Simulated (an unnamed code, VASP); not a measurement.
# One calculation of Ba3Rh, two programs

```
Ba Rh
1.0
     4.97269    0.00000    0.00000
     0.00000    4.97269    0.00000
     0.00000    0.00000    4.97269
Ba Rh
3 1
Direct
  0.00000 0.50000 0.50000
  0.50000 0.00000 0.50000
  0.50000 0.50000 0.00000
  0.00000 0.00000 0.00000
```

Alike in both runs: task relaxation of cell and atoms; functional PBE; k mesh 4 × 4 × 4; occupations gaussian, width 0.1 eV; no spin polarisation.

|  | VASP | unnamed code |
| --- | --- | --- |
| version | VASP 6.6.1 | unnamed code |
| potentials or method | VASP PAW PBE potentials, release 64 (Ba_sv, Rh_sv_GW), cutoff 620 eV | scalar-relativistic, plane waves, PAW |
| valence electrons in the cell | 47 | 47 |

|  | VASP | unnamed code | unnamed code less VASP |
| --- | --- | --- | --- |
| gap on the k mesh at the Fermi level, each at its own relaxed structure (eV) | none | none | - |
| relaxed volume (Å³/atom) | 37.99 | 36.83 | -1.158 |
| relaxed length of the cell vector where the two differ most in proportion (Å) | 5.336 | 5.281 | -0.0548 |

A gap of «none» marks a metal or a gap that the smearing closes.

Neither program's run includes spin-orbit coupling. Noted on VASP's run: the volume moved by over 15 %.

How long it took:

|  | VASP | unnamed code |
| --- | --- | --- |
| wall time | not given | 7.1 s |
| run on | 1 core | 1 thread |
| processor | Intel Xeon Platinum 8375C (Ice Lake) | Intel Xeon 6975P-C (Granite Rapids) |
| launch command | `mpirun -np 1 vasp_std > vasp.out` | `dft run input.yaml --threads 1 --pin off --max-ram 2560MiB --backend cpu --events-out ev --progress --plain --runs-dir out` |

Each run was timed once on a host shared with other jobs, which can slow it. The unnamed code's time covers its whole relaxation, of 4 steps. The unnamed code was a development build.
